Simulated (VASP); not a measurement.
A run of VASP 6.6.1 is set up as follows.

The input INCAR:

```
SYSTEM = SrAg2B2
PREC     = Accurate       ! precision mode
ENCUT    = 600            ! plane-wave cutoff, eV
EDIFF    = 1E-6           ! SCF threshold, eV
ISMEAR   = 0              ! smearing method
SIGMA    = 0.1            ! smearing width, eV
LREAL    = .FALSE.        ! projectors in reciprocal space
LASPH    = .TRUE.         ! aspherical terms in the spheres
NELM     = 100            ! most SCF steps
ALGO     = Fast           ! electronic algorithm
ISIF     = 3              ! what is computed and relaxed
LWAVE    = .FALSE.        ! write WAVECAR
LCHARG   = .FALSE.        ! write CHGCAR
GGA      = PE             ! functional
IBRION   = 2              ! ionic algorithm
NSW      = 90             ! ionic steps
EDIFFG   = -0.04          ! ionic threshold
```

File KPOINTS:

```
regular mesh
0
G
  6 6 4
  0 0 0
```

File POSCAR:

```
SrAg2B2
1.0
    3.5776569985     -2.0771433940      0.0000000000
    3.5776569985      2.0771433940      0.0000000000
   -2.3262491831      0.0000000000      5.9500066402
Sr Ag B
1 2 2
Direct
    0.0000000000      0.0000000000      0.5000000000
    0.2076396272      0.2076396272      0.1214007873
    0.7923603728      0.7923603728      0.8785992127
    0.4524087154      0.4524087154      0.8628294787
    0.5475912846      0.5475912846      0.1371705213
```

Potentials or basis: VASP PAW PBE potentials, release 64 (Sr_sv, Ag, B).

The run is started by

```console
$ cat potpaw_PBE.64/Sr_sv/POTCAR potpaw_PBE.64/Ag/POTCAR potpaw_PBE.64/B/POTCAR > POTCAR
$ mpirun -np 1 vasp_std > vasp.out
```

Q: Predict the relaxed cell.

A: a = 4.138 Å, b = 4.138 Å, c = 6.398 Å, α = 108.44°, β = 108.44°, γ = 60.22°.

Q: Estimate the band gap on the k mesh.

A: Zero (bands 19 and 20 overlap by 2.31 eV).

Final structure:
```xyz
5
Lattice="3.5798 -2.0760 -0.0035 3.5798 2.0760 -0.0035 -2.3335 0.0000 5.9572" Properties=species:S:1:pos:R:3 pbc="T T T"
Sr   -1.1668    0.0000    2.9786
Ag    1.2028    0.0000    0.7196
Ag    3.6233    0.0000    5.2305
B     1.2246    0.0000    5.1376
B     3.6015    0.0000    0.8125
```

Timing: the PBE cell relaxation behind this (5 atoms in its input) needed 2 min on one MPI rank of AMD EPYC 9R45 (Zen 5). The host was shared, so the time is rough.
